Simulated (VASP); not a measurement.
A run of VASP 6.6.1 is set up as follows.

INCAR

```
SYSTEM = Be7S
PREC = Accurate ; ENCUT = 600
EDIFF = 1E-7 ; ISMEAR = 0
SIGMA = 0.1 ; LREAL = .FALSE.
LASPH = .TRUE. ; NELM = 120
ALGO = Normal ; ISIF = 4
LWAVE = .FALSE. ; LCHARG = .FALSE.
GGA = PE ; IBRION = 2
NSW = 50 ; EDIFFG = -0.01
GGA_COMPAT = .FALSE. ; NELMIN = 4
```

KPOINTS

```
Automatic mesh
0
G
  6 10 10
  0 0 0
```

POSCAR

```
Be7S
1.0
    6.8521947085      0.0000000000      0.0000000000
    0.0000000000      2.2129557740      2.6687117852
    0.0000000000     -2.2129557740      2.6687117852
Be S
7 1
Direct
    0.5000000000      0.7630421424      0.7630421424
    0.5000000000      0.2202811687      0.2202811687
    0.6999530218      0.7327725010      0.2510936875
    0.3000469782      0.7327725010      0.2510936875
    0.3000469782      0.2510936875      0.7327725010
    0.6999530218      0.2510936875      0.7327725010
    0.0000000000      0.5763519211      0.5763519211
    0.0000000000      0.9725379662      0.9725379662
```

Potentials or basis: VASP PAW PBE potentials, release 64 (Be, S).

Launch:

```bash
$ cat potpaw_PBE.64/Be/POTCAR potpaw_PBE.64/S/POTCAR > POTCAR
$ mpirun -np 1 vasp_std > vasp.out
```

Task: What does it give for the band gap on the k mesh?

Result: Zero (bands 10 and 11 overlap by 3.06 eV).

Forces in eV/Å, atoms in the order of the input:
```
Be   0.000  0.000  0.003
Be   0.000  0.000 -0.005
Be  -0.002 -0.003 -0.001
Be   0.002 -0.003 -0.001
Be   0.002  0.003 -0.001
Be  -0.002  0.003 -0.001
Be   0.000  0.000 -0.001
S    0.000  0.000  0.006
```

The PBE cell relaxation behind this (8 atoms in its input) took 7.4 min (wall time) on one MPI rank of virtual AMD Turin. The host was shared with other jobs, which can slow a run.
